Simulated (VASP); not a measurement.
**La: single point with PBEsol**

Crystal: La.

```
CELL_PARAMETERS angstrom
3.75000 0.00000 0.00000
-1.87500 3.24760 0.00000
0.00000 0.00000 6.07000
ATOMIC_POSITIONS crystal
La 0.66667 0.33333 0.75000
La 0.33333 0.66667 0.25000
```

```
Program                 : VASP 6.6.1
Task                    : single point
Functional              : PBEsol
Potentials or basis     : VASP PAW PBE potentials, release 64 (La)
Cutoff                  : 400 eV
k mesh                  : 8 × 8 × 5
Occupations             : fermi-dirac, width 0.05 eV
Spin                    : no spin polarisation
Dipole correction       : no
k mesh for the DOS      : 12 × 12 × 8
Second try              : not_converged
Occupations for the DOS : tetrahedron
Further INCAR settings  : ALGO = Normal; EDIFF = 1e-06
```

```json
{
 "Valence electrons inside the program's atomic spheres": "La 8.60"
}
```

Levels at points of the mesh, in eV from the Fermi level:
```tsv
k point	band 9	band 10	band 11	band 12	band 13	band 14
(0.00, 0.00, 0.00)	-3.23	-1.78	1.11	1.34	1.34	1.58
(0.50, 0.00, 0.00)	-1.61	-1.18	-1.14	1.22	1.24	1.33
(0.00, 0.00, 0.50)	-1.90	-1.90	0.61	0.61	1.39	1.42
(0.50, 0.00, 0.50)	-1.68	-1.68	-0.39	-0.39	1.61	1.61
```

It took 28 s on 4 MPI ranks on Intel(R) Xeon(R) Platinum 8259CL CPU @ 2.50GHz (Skylake/Cascade Lake) (shared host), peak memory 0.2 GiB a rank.

Caveat: spin-orbit coupling is left out, which moves the levels of the heavy elements.
